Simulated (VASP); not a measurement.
The system is CoO.

```
Co O
1.0
    -1.50800    1.50800    2.10725
     1.50800   -1.50800    2.10725
     1.50800    1.50800   -2.10725
Co O
1 1
Direct
  0.00000 0.00000 0.00000
  0.50000 0.50000 0.00000
```

| Property | Result |
| --- | --- |
| Program | VASP 6.6.1 |
| Task | relaxation of cell and atoms |
| Functional | PBEsol |
| Potentials or basis | VASP PAW PBE potentials, release 64 (Co, O) |
| Cutoff | 600 eV |
| k mesh | 12 × 12 × 12 |
| Occupations | fermi-dirac, width 0.05 eV |
| Spin | collinear spin, ferromagnetic start |
| Starting moments | [2.0, 0.0] μB |

At the start: pressure -10.0 GPa; volume 9.58 Å³/atom.

Problem. Where does the relaxation end?

Solution. Over 6 steps the energy falls by 18.6 meV/atom and the volume is 8.98 Å³/atom (-6.3 %); space group Fm-3m (No. 225, to 0.1 Å) before and after; moment 2.64 μB per cell.

The path:
```csv
step,energy change (eV),largest force (eV/Å),pressure (GPa),volume (Å³)
1,0.0000,0.0000,-9.98,19.17
2,-0.0324,0.0000,3.73,17.56
3,-0.0369,0.0000,-0.16,17.98
4,-0.0369,0.0000,0.00,17.96
5,-0.0370,0.0000,0.04,17.96
6,-0.0371,0.0000,0.00,17.96
```

Final structure:
```xyz
2
Lattice="-1.4721 1.4721 2.0714 1.4721 -1.4721 2.0714 1.4721 1.4721 -2.0714" Properties=species:S:1:pos:R:3 pbc="T T T"
Co    1.4721    1.4721   -2.0714
O     0.0000    0.0000    2.0714
```

Caveat: the PAW data sets were made with another functional, which shifts forces and pressure a little; a cell with one magnetic atom can't hold antiferromagnetic order, which such compounds often take.

Cost: the PBEsol cell relaxation behind this (2 atoms in its input) took 1.9 min of wall time on one MPI rank of Intel Xeon 6975P-C (Granite Rapids). Launch command: `mpirun -np 1 vasp_std > vasp.out`. The host was shared with other jobs, which can slow a run.
